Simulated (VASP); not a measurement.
Crystal: AlRu (CsCl type).

```
Ru Al
1.0
     2.92824    0.00000    0.00000
     0.00000    2.92824    0.00000
     0.00000    0.00000    2.92824
Ru Al
1 1
Direct
  0.00000 0.00000 0.00000
  0.50000 0.50000 0.50000
```

- Program: VASP 6.6.1
- Task: relaxation of cell and atoms
- Functional: PBE
- Potentials or basis: VASP PAW PBE potentials, release 64 (Ru_pv, Al)
- Cutoff: 500 eV
- k mesh: 13 × 13 × 13
- Occupations: fermi-dirac, width 0.1 eV
- Spin: no spin polarisation

At the start: pressure 18.6 GPa; volume 12.55 Å³/atom.

Problem. How do energy, volume and symmetry change on relaxing?

Solution. Over 4 steps the energy falls by 54.5 meV/atom and the volume is 13.56 Å³/atom (+8.0 %); space group Pm-3m (No. 221, to 0.1 Å) before and after.

Step by step:
```tsv
step	energy change (eV)	largest force (eV/Å)	pressure (GPa)	volume (Å³)
1	0.0000	0.0000	18.59	25.11
2	0.1411	0.0000	-19.52	30.78
3	-0.1088	0.0000	-0.55	27.20
4	-0.1089	0.0000	-0.05	27.13
```

Final structure:
```
Ru Al
1.0
     3.00478    0.00000    0.00000
     0.00000    3.00478    0.00000
     0.00000    0.00000    3.00478
Ru Al
1 1
Direct
  0.00000 0.00000 0.00000
  0.50000 0.50000 0.50000
```

Timing: the PBE cell relaxation behind this (2 atoms in its input) took 33 s on one MPI rank of Intel Xeon 8481C. Command: `mpirun -np 1 vasp_std > vasp.out`. The host was shared with other jobs, which can slow a run.
